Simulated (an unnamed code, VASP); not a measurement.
# ZnS in VASP and in the unnamed code

INCAR

```
SYSTEM = ZnS
PREC = Accurate ; ENCUT = 520
EDIFF = 1E-7 ; ISMEAR = 0
SIGMA = 0.02 ; LREAL = .False.
LASPH = .True. ; NELM = 100
ALGO = Normal ; ISIF = 2
LWAVE = .False. ; LCHARG = .True.
GGA = PE ; LELF = .True.
LVHAR = .True. ; NBANDS = 26
```

Contents of KPOINTS:

```
regular mesh
0
Gamma
  12 12 6
  0 0 0
```

POSCAR

```
ZnS
1.0
    3.5962576329      0.0000000000      0.0000000000
   -1.7981288165      3.1144504686      0.0000000000
    0.0000000000      0.0000000000      5.9592144815
Zn S
2 2
Direct
    0.3333333333      0.6666666667      0.0019944007
    0.6666666667      0.3333333333      0.5019944007
    0.3333333333      0.6666666667      0.3730055993
    0.6666666667      0.3333333333      0.8730055993
```

Input for the unnamed code:

```yaml
crystal:
  lattice:
    - [3.5962576329, 0.0, 0.0]
    - [-1.7981288165, 3.1144504686, 0.0]
    - [0.0, 0.0, 5.9592144815]
  atoms:
    - { symbol: Zn, position: [0.3333333333, 0.6666666667, 0.0019944007] }
    - { symbol: Zn, position: [0.6666666667, 0.3333333333, 0.5019944007] }
    - { symbol: S, position: [0.3333333333, 0.6666666667, 0.3730055993] }
    - { symbol: S, position: [0.6666666667, 0.3333333333, 0.8730055993] }
basis:
  ecutwfc: 420
kpoints:
  mp_grid: { grid: [12, 12, 6] }
  band_path: { path: [VBM, CBM], npoints: 2 }
hamiltonian:
  xc: pbe
scf:
  occupations: { method: gaussian, width: 0.02 }
output:
  forces: true
  stress: true
  eigenvalues: true
checkpoint:
  read: start.run
  write: ck
  compress: false
  write_wavefunctions: false
  write_every: 100000
```

Alike in both runs: task single point; functional PBE; k mesh 12 × 12 × 6; occupations gaussian, width 0.02 eV; no spin polarisation.

|  | VASP | unnamed code |
| --- | --- | --- |
| version | VASP 6.6.1 | unnamed code |
| potentials or method | VASP PAW PBE potentials, release 64 (Zn, S) | scalar-relativistic, plane waves, PAW |
| plane-wave cutoff (eV) | 520 | 420 |
| valence electrons in the cell | 36 | 36 |

|  | VASP | unnamed code | unnamed code less VASP |
| --- | --- | --- | --- |
| gap on the k mesh at the Fermi level (eV) | 2.93 | 2.91 | -0.018 |
| least direct gap on the mesh (eV) | 2.93 | 2.91 | -0.018 |
| pressure (GPa) | 20.3 | 20.0 | -0.28 |

The functional is the same, so the differences come from potentials, cutoffs and numerics.

Run times:

|  | VASP | unnamed code |
| --- | --- | --- |
| wall time | not given | 7.8 s |
| run on | 1 core | 1 thread |
| processor | AMD EPYC 9R45 (Zen 5) | Intel Xeon 6975P-C (Granite Rapids) |
| launch command | `mpirun -np 1 vasp_std > vasp.out` | `dft run input.yaml --threads 1 --pin off --max-ram 2560MiB --backend cpu --events-out ev --progress --plain --runs-dir out` |

Each run was timed once on a shared host, so it is rough. A time includes anything else that the run computed. The unnamed code was a development build.
